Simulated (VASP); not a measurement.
# PbS2 (P1) in VASP: single point with r2SCAN

Aim: the single point of PbS2 with r2SCAN.

Everything below comes from runs of VASP 6.6.1. Logs are shortened: lines on timing, memory, paths and dates and some standing lists are left out, and cuts for length are marked.

### Step 1. The cell of the first run

The typed cell holds 24 atoms: a = 9.518 Å, b = 9.518 Å, c = 9.518 Å, α = 60.00°, β = 60.00°, γ = 60.00°.

### Step 2. Single point, r2SCAN

File POSCAR:

```
PbS2
1.0
    0.0000000000      6.7304100760      6.7304100760
    6.7304100760      0.0000000000      6.7304100760
    6.7304100760      6.7304100760      0.0000000000
Pb S
8 16
Direct
    0.0019414122     -0.0023598116      0.0013708674
   -0.0027623131     -0.0045902849      0.5008888704
   -0.0043593183      0.4989661792      0.0037694583
   -0.0049236227      0.5060612892      0.5040472960
    0.4979484106      0.0066535322     -0.0032100570
    0.5051875683     -0.0031178635      0.5033824777
    0.4964490220      0.5020809225     -0.0016692148
    0.5026350492      0.4982305628      0.4967244139
    0.1581285520      0.1046683623      0.1133553515
    0.3745812620      0.3709340845      0.3776965254
    0.1431988525      0.0959513600      0.6106189599
    0.3884819009      0.3723069578      0.8746883821
    0.1338518738      0.6354277008      0.1275645897
    0.3795683281      0.8735150509      0.3851685812
    0.1170061692      0.6558632312      0.6044989019
    0.3904979742      0.8648283588      0.8645577958
    0.6301118286      0.1395836196      0.1344588205
    0.8715809934      0.3703210461      0.3704058849
    0.5975153006      0.1288726824      0.6354605368
    0.8919642239      0.3541747045      0.8611252412
    0.6114500385      0.6314598148      0.1188559822
    0.8705690937      0.8894723995      0.3744999148
    0.6128065680      0.6260180958      0.6297848797
    0.8796403834      0.8741638969      0.8829792588
```

File INCAR.step1:

```
SYSTEM = PbS2
PREC = Accurate
ENCUT = 520
ISMEAR = -1
SIGMA = 0.02
LREAL = Auto
LASPH = .True.
NELM = 100
NBANDS = 122
GGA = PE
ALGO = Normal
EDIFF = 1E-4
LWAVE = .True.
LCHARG = .False.
```

File INCAR.step2:

```
SYSTEM = PbS2
PREC = Accurate
ENCUT = 520
EDIFF = 1E-6
ISMEAR = -1
SIGMA = 0.02
LREAL = Auto
LASPH = .True.
NELM = 100
ALGO = Normal
ISIF = 2
LWAVE = .False.
LCHARG = .False.
METAGGA = R2SCAN
LMIXTAU = .True.
NBANDS = 122
ISTART = 1
```

File KPOINTS:

```
regular mesh
0
Gamma
  2 2 2
  0 0 0
```

Potentials or basis: VASP PAW PBE potentials, release 64 (Pb_d, S).

Launch:

```sh
$ cat potpaw_PBE.64/Pb_d/POTCAR potpaw_PBE.64/S/POTCAR > POTCAR
$ cp INCAR.step1 INCAR
$ mpirun -np 1 vasp_std > vasp.out
$ cp INCAR.step2 INCAR
$ mpirun -np 1 vasp_std > vasp.out
```

OUTCAR:

```text
SYSTEM = PbS2
   PREC = Accurate
   ENCUT = 520
   EDIFF = 1E-6
   ISMEAR = -1
   LREAL = Auto
   LASPH = .True.
   NELM = 100
   ISIF = 2
   METAGGA = R2SCAN
   ISTART = 1

 ion  position               nearest neighbor table
   1  0.002  0.998  0.001-  20 2.78  13 2.82  24 2.83  17 2.90  22 2.90   9 2.93  16 3.02  11 3.05

   2  0.997  0.995  0.501-  15 2.64  11 2.78  22 2.79  18 2.91  24 2.97  14 2.97   9 3.02  19 3.11

   3  0.996  0.499  0.004-  18 2.85  24 2.92  21 2.99  20 3.05  12 3.05   9 3.08  13 3.10  15 3.11

   4  0.995  0.506  0.504-  20 2.79  15 2.90  13 2.93  10 2.95  23 2.97  22 2.98  18 3.05  11 3.20

   5  0.498  0.007  0.997-   9 2.64  19 2.81  12 2.84  21 2.92  24 2.97  16 2.97  14 3.02  17 3.13

   6  0.505  0.997  0.503-  19 2.78  16 2.81  11 2.83  22 2.84  14 2.85  17 2.87  23 2.89  10 2.91

   7  0.496  0.502  0.998-  12 2.81  16 2.82  13 2.82  17 2.83  21 2.84  23 2.86  10 2.95  20 3.08

   8  0.503  0.498  0.497-  18 2.87  19 2.88  23 2.89  10 2.91  14 2.92  12 2.94  21 2.94  15 3.01

   9  0.158  0.105  0.113-   5 2.64   1 2.93   2 3.02   3 3.08
  10  0.375  0.371  0.378-   6 2.91   8 2.91   7 2.95   4 2.95
  11  0.143  0.096  0.611-   2 2.78   6 2.83   1 3.05   4 3.20
  12  0.388  0.372  0.875-   7 2.81   5 2.84   8 2.94   3 3.05
  13  0.134  0.635  0.128-   1 2.82   7 2.82   4 2.93   3 3.10
  14  0.380  0.874  0.385-   6 2.85   8 2.92   2 2.97   5 3.02
[... 8 lines left out ...]
  23  0.613  0.626  0.630-   7 2.86   6 2.89   8 2.89   4 2.97
  24  0.880  0.874  0.883-   1 2.83   3 2.92   5 2.97   2 2.97

  LATTYP: Found a face centered cubic cell.
 ALAT       =    13.4608201520

  Lattice vectors:

 A1 = (   0.0000000000,   6.7304100760,   6.7304100760)
 A2 = (   6.7304100760,   0.0000000000,   6.7304100760)
 A3 = (   6.7304100760,   6.7304100760,   0.0000000000)

Analysis of symmetry for initial positions (statically):
=====================================================================
 Subroutine PRICEL returns:
 Original cell was already a primitive cell.

 Routine SETGRP: Setting up the symmetry group for a
 face centered cubic supercell.

 Subroutine GETGRP returns: Found  1 space group operations
 (whereof  1 operations were pure point group operations)
 out of a pool of 48 trial point group operations.

The static configuration has the point symmetry C_1 .

Analysis of symmetry for dynamics (positions and initial velocities):
=====================================================================
 Subroutine PRICEL returns:
 Original cell was already a primitive cell.

 Routine SETGRP: Setting up the symmetry group for a
 face centered cubic supercell.

 Subroutine GETGRP returns: Found  1 space group operations
 (whereof  1 operations were pure point group operations)
 out of a pool of 48 trial point group operations.

The dynamic configuration has the point symmetry C_1 .

 Subroutine INISYM returns: Found  1 space group operations
 (whereof  1 operations are pure point group operations),
 and found     1 'primitive' translations

----------------------------------------------------------------------------------------

                                     Primitive cell

  volume of cell :     609.7539

  direct lattice vectors                    reciprocal lattice vectors
     0.000000000  6.730410076  6.730410076    -0.074289678  0.074289678  0.074289678
     6.730410076  0.000000000  6.730410076     0.074289678 -0.074289678  0.074289678
     6.730410076  6.730410076  0.000000000     0.074289678  0.074289678 -0.074289678

  length of vectors
     9.518237210  9.518237210  9.518237210     0.128673497  0.128673497  0.128673497

  position of ions in fractional coordinates (direct lattice)
     0.001941412  0.997640188  0.001370867
     0.997237687  0.995409715  0.500888870
     0.995640682  0.498966179  0.003769458
     0.995076377  0.506061289  0.504047296
     0.497948411  0.006653532  0.996789943
     0.505187568  0.996882136  0.503382478
[... 16 lines left out ...]
     0.612806568  0.626018096  0.629784880
     0.879640383  0.874163897  0.882979259

  ion indices of the primitive-cell ions
   primitive index   ion index
                 1           1
                 2           2
                 3           3
                 4           4
                 5           5
                 6           6
[... 16 lines left out ...]
                23          23
                24          24

----------------------------------------------------------------------------------------

 KPOINTS: regular mesh

Automatic generation of k-mesh.
 Grid dimensions read from file:
 generate k-points for:    2    2    2

 Generating k-lattice:

  Cartesian coordinates                     Fractional coordinates (reciprocal lattice)
    -0.037144839  0.037144839  0.037144839     0.500000000  0.000000000  0.000000000
     0.037144839 -0.037144839  0.037144839     0.000000000  0.500000000  0.000000000
     0.037144839  0.037144839 -0.037144839     0.000000000  0.000000000  0.500000000

  Length of vectors
     0.064336749  0.064336749  0.064336749

  Shift w.r.t. Gamma in fractional coordinates (k-lattice)
     0.000000000  0.000000000  0.000000000

 Subroutine IBZKPT returns following result:
 ===========================================

 Found      8 irreducible k-points:

 Following reciprocal coordinates:
            Coordinates               Weight
  0.000000  0.000000  0.000000      1.000000
  0.500000  0.000000  0.000000      1.000000
  0.000000  0.500000  0.000000      1.000000
  0.000000  0.000000  0.500000      1.000000
  0.500000  0.500000  0.500000      1.000000
  0.500000  0.500000  0.000000      1.000000
  0.000000  0.500000  0.500000      1.000000
  0.500000  0.000000  0.500000      1.000000
   k-points           NKPTS =      8   k-points in BZ     NKDIM =      8   number of bands    NBANDS=    122
   number of dos      NEDOS =    301   number of ions     NIONS =     24
   total plane-waves  NPLWV = 373248
   dimension x,y,z NGX =    72 NGY =   72 NGZ =   72
   dimension x,y,z NGXF=   144 NGYF=  144 NGZF=  144
   ions per type =               8  16
   NGX,Y,Z   is equivalent  to a cutoff of  12.58, 12.58, 12.58 a.u.
   NGXF,Y,Z  is equivalent  to a cutoff of  25.15, 25.15, 25.15 a.u.
 SYSTEM =  PbS2
   PREC   = accura    normal or accurate (medium, high low for compatibility)
   ISTART =      1    job   : 0-new  1-cont  2-samecut
   ICHARG =      0    charge: 1-file 2-atom 10-const
   ISPIN  =      1    spin polarized calculation?
   LNONCOLLINEAR =      F non collinear calculations
   LSORBIT =      F    spin-orbit coupling
   LASPH  =      T    aspherical Exc in radial PAW
   ENCUT  =  520.0 eV  38.22 Ry    6.18 a.u.  17.70 17.70 17.70*2*pi/ulx,y,z
   NELM   =    100;   NELMIN=  2; NELMDL=  0     # of ELM steps
   EDIFF  = 0.1E-05   stopping-criterion for ELM
   LREAL  =      T    real-space projection
   EDIFFG = 0.1E-04   stopping-criterion for IOM
   NSW    =      0    number of steps for IOM
[... 5 lines left out ...]
   TEBEG  =    0.0;   TEEND  =   0.0 temperature during run
   PSTRESS=    0.0 pullay stress
   NELECT =     208.0000    total number of electrons
   NUPDOWN=      -1.0000    fix difference up-down
   EMIN   =  10.00;   EMAX   =-10.00  energy-range for DOS
   EFERMI =   0.00;   METHOD = LEGACY
   ISMEAR =    -1;   SIGMA  =   0.02  broadening in eV -4-tet -1-fermi 0-gaus
   EFERMI_NEDOS =   21; number of points for ismear=-14 and -15
   IALGO  =     38    algorithm
   IMIX   =      4    mixing-type and parameters
     AMIX     =   0.40;   BMIX     =  1.00
     AMIX_MAG =   1.60;   BMIX_MAG =  1.00
  volume/ion in A,a.u.               =      25.41       171.45
  Fermi-wavevector in a.u.,A,eV,Ry     =   1.143873  2.161606 17.802476  1.308445
  Thomas-Fermi vector in A             =   2.280567
   LORBIT       =      0    0 simple, 1 ext, 2 COOP (PROOUT), +10 PAW based schemes
   METAGGA = R2SCAN    functional components
   LHFCALC =     F    Hartree Fock is set to
   AEXX    =    0.0000 exact exchange contribution
   IVDW    =     0    specifies the selected vdW correction
   LEPSILON=     F    determine dielectric tensor
   LRPA    =     F    only Hartree local field effects (RPA)
 non-spin polarized calculation
  energy-cutoff  :      520.00
  volume of cell :      609.75
 maximum number of plane-waves:     16446
 NGX is ok and might be reduce to    72
   NGX = 35   NGY = 35   NGZ = 35

 number of electron     207.9999996 magnetization

 Free energy of the ion-electron system (eV)
  ---------------------------------------------------
  ext. energy  EPLUGINS =         0.00000000
  ---------------------------------------------------
  free energy    TOTEN  =      -572.15554158 eV

  energy without entropy =     -572.12643371  energy(sigma->0) =     -572.14098765

 E-fermi :   3.9820     XC(G=0):  -9.9179

 val. band max:        3.9724159855   @ k =   0.0000   0.5000   0.5000
 cond. band min:       3.9979246331   @ k =   0.5000   0.5000   0.5000
 fundamental gap:      0.0255086477
 Fermi energy:         3.9819612712

 k-point     1 :       0.0000    0.0000    0.0000
  band No.  band energies     occupation
      1     -13.1004      2.00000
      2     -13.0935      2.00000
      3     -13.0719      2.00000
      4     -13.0488      2.00000
      5     -13.0302      2.00000
      6     -13.0260      2.00000
[... 108 lines left out ...]
    115       7.1872      0.00000
    116       7.9927      0.00000

 k-point     2 :       0.5000    0.0000    0.0000
  band No.  band energies     occupation
      1     -13.0838      2.00000
      2     -13.0759      2.00000
      3     -13.0565      2.00000
      4     -13.0420      2.00000
      5     -13.0265      2.00000
      6     -13.0213      2.00000
[... 108 lines left out ...]
    115       7.8985      0.00000
    116       7.9869      0.00000

 k-point     3 :       0.0000    0.5000    0.0000
  band No.  band energies     occupation
      1     -13.0952      2.00000
      2     -13.0839      2.00000
      3     -13.0623      2.00000
      4     -13.0442      2.00000
      5     -13.0199      2.00000
      6     -13.0114      2.00000
[... 108 lines left out ...]
    115       7.9108      0.00000
    116       7.9593      0.00000

 k-point     4 :       0.0000    0.0000    0.5000
  band No.  band energies     occupation
      1     -13.0878      2.00000
      2     -13.0771      2.00000
      3     -13.0511      2.00000
      4     -13.0419      2.00000
      5     -13.0284      2.00000
      6     -13.0257      2.00000
[... 108 lines left out ...]
    115       7.9660      0.00000
    116       8.0295      0.00000

 k-point     5 :       0.5000    0.5000    0.5000
  band No.  band energies     occupation
      1     -13.0831      2.00000
      2     -13.0769      2.00000
      3     -13.0551      2.00000
      4     -13.0361      2.00000
      5     -13.0312      2.00000
      6     -13.0268      2.00000
[... 108 lines left out ...]
    115       7.9146      0.00000
    116       7.9554      0.00000

 k-point     6 :       0.5000    0.5000    0.0000
  band No.  band energies     occupation
      1     -13.0776      2.00000
      2     -13.0714      2.00000
      3     -13.0500      2.00000
      4     -13.0415      2.00000
      5     -13.0247      2.00000
      6     -13.0216      2.00000
[... 108 lines left out ...]
    115       8.2782      0.00000
    116       8.3785      0.00000

 k-point     7 :       0.0000    0.5000    0.5000
  band No.  band energies     occupation
      1     -13.0869      2.00000
      2     -13.0768      2.00000
      3     -13.0526      2.00000
      4     -13.0398      2.00000
      5     -13.0243      2.00000
      6     -13.0193      2.00000
[... 108 lines left out ...]
    115       8.2819      0.00000
    116       8.3403      0.00000

 k-point     8 :       0.5000    0.0000    0.5000
  band No.  band energies     occupation
      1     -13.0774      2.00000
      2     -13.0746      2.00000
      3     -13.0512      2.00000
      4     -13.0344      2.00000
      5     -13.0293      2.00000
      6     -13.0151      2.00000
[... 108 lines left out ...]
    115       8.2690      0.00000
    116       8.3825      0.00000
 [bands above 116 left out]

------------------------ aborting loop because EDIFF is reached ----------------------------------------

  FORCE on cell =-STRESS in cart. coord.  units (eV):
  Direction    XX          YY          ZZ          XY          YZ          ZX
  --------------------------------------------------------------------------------------
  -------------------------------------------------------------------------------------
  Total       -0.4203462     -1.2255026      0.1143720     -0.1098061      0.2850558     -0.4814680
  in kB       -1.1044934     -3.2201065      0.3005216     -0.2885245      0.7490069     -1.2650959
  external PRESSURE =      -1.3413594 kB  Pullay stress =       0.0000000 kB

 VOLUME and BASIS-vectors are now :
 -----------------------------------------------------------------------------
  energy-cutoff  :      520.00
  volume of cell :      609.75
      direct lattice vectors                 reciprocal lattice vectors
     0.000000000  6.730410076  6.730410076    -0.074289678  0.074289678  0.074289678
     6.730410076  0.000000000  6.730410076     0.074289678 -0.074289678  0.074289678
     6.730410076  6.730410076  0.000000000     0.074289678  0.074289678 -0.074289678

 POSITION                                       TOTAL-FORCE (eV/Angst)
 -----------------------------------------------------------------------------------
      6.72375      0.02229      6.72759        -0.083611      0.039425      0.018518
     10.07070     10.08301     13.41133         0.417073     -0.367258      0.288405
      3.38362      6.72644     10.05932        -0.165363      0.018112      0.121423
      6.79844     10.08972     10.10327        -0.234525     -0.126365      0.041432
      6.75359     10.06020      3.39618        -0.213701      0.476912      0.327476
     10.09740      6.78809     10.10955        -0.106848     -0.049101      0.062087
[... 16 lines left out ...]
      8.45207      8.36315      8.33780         0.088363      0.070022      0.159580
     11.82629     11.86315     11.80382         0.497390     -0.156539      0.021261
 -----------------------------------------------------------------------------------
    total drift:                               -0.006962      0.008239      0.000157

  FREE ENERGIE OF THE ION-ELECTRON SYSTEM (eV)
  ---------------------------------------------------
  free  energy   TOTEN  =      -572.1555415838 eV

  energy  without entropy=     -572.1264337084  energy(sigma->0) =     -572.14098765
```

Wall time 2.8 h (1 thread of Oxide Virtual Turin-like, shared host); peak memory 1 GiB.

Results:

| Item | Value |
| --- | --- |
| Free energy | -572.1555 eV |
| Pressure | -0.1 GPa |
| Largest force | 0.626 eV/Å |
| Band gap on the k mesh | zero (bands 104 and 105 overlap by 0.33 eV) |

Forces on the atoms (eV/Å):
```
Pb  -0.084  0.039  0.019
Pb   0.417 -0.367  0.288
Pb  -0.165  0.018  0.121
Pb  -0.235 -0.126  0.041
Pb  -0.214  0.477  0.327
Pb  -0.107 -0.049  0.062
Pb  -0.099  0.127 -0.018
Pb   0.017 -0.046 -0.008
S    0.068  0.069 -0.448
S    0.042  0.189 -0.306
S   -0.247  0.052  0.026
S   -0.122  0.034  0.046
S    0.068  0.161  0.116
S   -0.005  0.292  0.400
S   -0.260  0.030 -0.097
S   -0.134 -0.327  0.173
S    0.275  0.081 -0.044
S    0.101  0.070 -0.238
S    0.120  0.125 -0.177
S   -0.228  0.048 -0.205
S    0.143 -0.383 -0.039
S    0.063 -0.428 -0.220
S    0.088  0.070  0.160
S    0.497 -0.157  0.021
```

Levels at points of the mesh, in eV from the Fermi level:
| k point | band 101 | band 102 | band 103 | band 104 | band 105 | band 106 | band 107 | band 108 |
| --- | --- | --- | --- | --- | --- | --- | --- | --- |
| (0.00, 0.00, 0.00) | 0.15 | 0.19 | 0.20 | 0.22 | 0.26 | 0.37 | 0.42 | 0.47 |
| (0.50, 0.00, 0.00) | -0.28 | -0.26 | -0.24 | -0.17 | -0.07 | 0.04 | 0.07 | 0.11 |
| (0.00, 0.50, 0.00) | -0.39 | -0.36 | -0.26 | -0.17 | -0.11 | -0.05 | 0.05 | 0.10 |
| (0.00, 0.00, 0.50) | -0.34 | -0.30 | -0.21 | -0.14 | -0.09 | -0.06 | 0.07 | 0.19 |
| (0.50, 0.50, 0.50) | -0.33 | -0.27 | -0.22 | -0.20 | -0.11 | 0.02 | 0.04 | 0.12 |
| (0.50, 0.50, 0.00) | -0.13 | -0.11 | -0.06 | -0.05 | 0.11 | 0.14 | 0.21 | 0.26 |
| (0.00, 0.50, 0.50) | -0.10 | -0.07 | -0.05 | -0.01 | 0.13 | 0.17 | 0.22 | 0.26 |
| (0.50, 0.00, 0.50) | -0.07 | -0.06 | -0.03 | 0.02 | 0.10 | 0.12 | 0.18 | 0.19 |

Caveat: the k points lie up to 0.40 Å⁻¹ apart; the structure was generated, so it needn't be the stable form of PbS2; semilocal functionals underestimate gaps, and a narrow one can read as zero; the PAW data sets were made with another functional, which shifts forces and pressure a little; spin-orbit coupling is left out, which moves the levels of the heavy elements.

The gap in the log of VASP goes by the Fermi energy; the results here count the filled bands.